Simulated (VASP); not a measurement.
Runs of VASP 6.6.1 on Sr. The structure is that of space group P6/mmm (No. 191), or close to it. The cells are those of the table. This isn't the form of Sr at room conditions, which is fcc.

| cell | k mesh | gap on the mesh (eV) | pressure (GPa) |
| --- | --- | --- | --- |
| a = 6.396, b = 6.396, c = 3.801 Å, angles 90.0, 90.0, 120.0°, 3 atoms | 6 × 6 × 9 | none | (a) |
| a = 6.747, b = 6.747, c = 4.010 Å, angles 90.0, 90.0, 120.0°, 3 atoms | 6 × 6 × 9 | none | -0.9 |
| a = 6.576, b = 6.576, c = 3.908 Å, angles 90.0, 90.0, 120.0°, 3 atoms | 8 × 8 × 11 | none | 0.0 |
| a = 6.487, b = 6.487, c = 3.855 Å, angles 90.0, 90.0, 120.0°, 3 atoms | 6 × 6 × 9 | none | (b) |
| a = 6.576, b = 6.576, c = 3.908 Å, angles 90.0, 90.0, 120.0°, 3 atoms | 6 × 6 × 9 | none | 0.0 |
| a = 6.829, b = 6.829, c = 4.058 Å, angles 90.0, 90.0, 120.0°, 3 atoms | 6 × 6 × 9 | none | -1.2 |
| a = 6.302, b = 6.302, c = 3.745 Å, angles 90.0, 90.0, 120.0°, 3 atoms | 6 × 6 × 9 | none | 2.0 |
| a = 6.576, b = 6.576, c = 3.908 Å, angles 90.0, 90.0, 120.0°, 3 atoms | 6 × 6 × 8 | none | 0.0 |
| a = 6.663, b = 6.663, c = 3.959 Å, angles 90.0, 90.0, 120.0°, 3 atoms | 6 × 6 × 9 | none | -0.5 |

Alike in all rows: task single point; level LDA; potentials or basis VASP PAW LDA potentials, release 64 (Sr_sv); no spin polarisation; cutoff (eV) 520; smearing fermi-dirac 0.1 eV.

Problem. Fill in the values left out.

Solution. (a) 1.2; (b) 0.6.

A k mesh can miss the band edges, and the runs leave out spin-orbit coupling on Sr.

A gap of «none» marks levels without a gap at the run's occupations.

Run times: 9 timed runs behind this (LDA single point; inputs of 3 atoms) took 80 s to 3.3 min of wall time each (median 2 min), on one MPI rank of Intel Xeon 6975P-C (Granite Rapids). Launch command: `mpirun -np 1 vasp_std > vasp.out`. The hosts were shared, so the times are rough.
